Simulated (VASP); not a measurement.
Write the native input for VASP 6.6.1 that does the following.

```yaml
Task: single point
Functional: PBEsol
Potentials_or_basis: VASP PAW PBE potentials, release 64 (Cs_sv, Cl)
Cutoff: 500 eV
k_mesh: 6 × 6 × 6
Occupations: gaussian, width 0.05 eV
Spin: no spin polarisation
Dipole_correction: no
Further_INCAR_settings: ALGO = Normal; EDIFF = 1e-06; NBANDS = 15
```

The structure of CsCl lies in POSCAR:

```
CsCl
1.0
    0.0000000000      3.3696000000      3.7908000000
    3.3696000000      0.0000000000      3.7908000000
    3.3696000000      3.3696000000      0.0000000000
Cs Cl
1 1
Direct
    0.0000000000      0.0000000000      0.0000000000
    0.5000000000      0.5000000000      0.5000000000
```

This cell differs from its parent crystal: strain -0.040 along x and y, +0.080 along z.

These files were run (other wordings do the same):

INCAR

```
SYSTEM = CsCl
PREC = Accurate ; ENCUT = 500
EDIFF = 1E-6 ; ISMEAR = 0
SIGMA = 0.05 ; LREAL = .FALSE.
LASPH = .TRUE. ; NELM = 120
ALGO = Normal ; ISIF = 2
LWAVE = .FALSE. ; LCHARG = .FALSE.
GGA = PS ; NBANDS = 15
GGA_COMPAT = .FALSE.
```

KPOINTS

```
Automatic mesh
0
G
  6 6 6
  0 0 0
```

Potentials or basis: VASP PAW PBE potentials, release 64 (Cs_sv, Cl).

Launch:

```bash
$ cat potpaw_PBE.64/Cs_sv/POTCAR potpaw_PBE.64/Cl/POTCAR > POTCAR
$ mpirun -np 1 vasp_std > vasp.out
```

It gave:

```json
{
  "Pressure": "-0.1 GPa",
  "Band gap on the k mesh": "4.60 eV (least direct gap 4.67 eV)"
}
```

Caveat: the cell differs from its parent crystal (strain -0.040 along x and y, +0.080 along z); the PAW data sets were made with another functional, which shifts forces and pressure a little; spin-orbit coupling is left out, which moves the levels of the heavy elements.

It took 27 s on 1 thread of Intel(R) Xeon(R) 6975P-C (Granite Rapids), with other jobs on the host, peak memory 0.23 GiB.
